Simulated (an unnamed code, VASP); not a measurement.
# Two plane-wave programs on SiC8

```xyz
9
Lattice="4.9313 0.0000 0.0000 -2.4657 4.2707 0.0000 0.0000 0.0000 17.3000" Properties=species:S:1:pos:R:3 pbc="T T T"
C     1.2328    0.7118    4.0000
C     0.0000    2.8471    4.0000
C     3.6985    0.7118    4.0000
C     2.4657    2.8471    4.0000
C     0.0000    1.4236    4.0000
C    -1.2328    3.5589    4.0000
C     2.4657    1.4236    4.0000
C     1.2328    3.5589    4.0000
Si    1.2328    0.7118    6.5000
```

Alike in both runs: task single point; functional PBE; dispersion D3(BJ); k mesh 6 × 6 × 1; occupations gaussian, width 0.1 eV; collinear spin.

|  | VASP | unnamed code |
| --- | --- | --- |
| version | VASP 6.6.1 | unnamed code |
| potentials or method | VASP PAW PBE potentials, release 64 (C, Si) | scalar-relativistic, plane waves, PAW |
| plane-wave cutoff (eV) | 520 | 420 |
| valence electrons in the cell | 36 | 36 |

```tsv
	VASP	unnamed code	unnamed code less VASP
gap on the k mesh at the Fermi level (eV)	none	none	-
rms of the force components (eV/Å)	0.230	0.230	+0.0002
net moment per atom (μB)	0.21	0.21	0.000
size of the moment on the site where the two differ most (μB)	0.48	0.58	+0.093
```

Site moments also hang on the region over which each program counts them. Atom by atom the forces differ by 0.000 eV/Å (rms over components). A gap of «none» marks a metal or a gap that the smearing closes.

How long it took:

- unnamed code: 24 s of wall time on 1 thread of an Arm Neoverse V1, started by `dft run input.yaml --threads 1 --pin off --max-ram 3072MiB --backend cpu --events-out ev --progress --plain --runs-dir out`.

Each run was timed once on a host shared with other jobs, which can slow it. A run may also have computed things that aren't shown. The unnamed code was a development build.
